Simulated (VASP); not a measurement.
A run of VASP 6.6.1 is set up as follows.

File INCAR:

```
PREC = Accurate
ENCUT = 520
EDIFF = 1E-6
ISMEAR = -1
SIGMA = 0.02
LREAL = False
LASPH = True
NELM = 60
ALGO = Normal
ISIF = 2
LWAVE = False
LCHARG = False
LDIPOL = True
IDIPOL = 3
DIPOL = 0.5 0.5 0.305
GGA = CA
NBANDS = 18
```

File KPOINTS:

```
regular mesh
0
Gamma
  12 12 1
```

File POSCAR:

```
OsIF
1.0
    3.7193614539      0.0000000000      0.0000000000
   -1.8596807269      3.2210615049      0.0000000000
    0.0000000000      0.0000000000     29.5274035552
Os F I
1 1 1
Direct
    0.0000000000      0.0000000000      0.3079544006
    0.3333333333      0.6666666667      0.3405129040
    0.6666666667      0.3333333333      0.2659375110
```

Potentials or basis: VASP PAW LDA potentials, release 64 (Os, F, I).

Launch:

```bash
$ cat potpaw_LDA.64/Os/POTCAR potpaw_LDA.64/F/POTCAR potpaw_LDA.64/I/POTCAR > POTCAR
$ mpirun -np 1 vasp_std > vasp.out
```

Question: Predict the band gap on the k mesh.

Answer: 1.33 eV, indirect (least direct gap 1.56 eV).

Question: Predict the largest force.

Answer: 0.046 eV/Å.

Forces on the atoms (eV/Å):
```
Os   0.000  0.000  0.012
F    0.000  0.000  0.034
I    0.000  0.000 -0.046
```

Caveat: spin-orbit coupling is left out, which moves the levels of the heavy elements.

The LDA single point behind this (3 atoms in its input) took 94 s of wall time on one MPI rank of Intel Xeon 6975P-C (Granite Rapids). The host was shared with other jobs, which can slow a run.
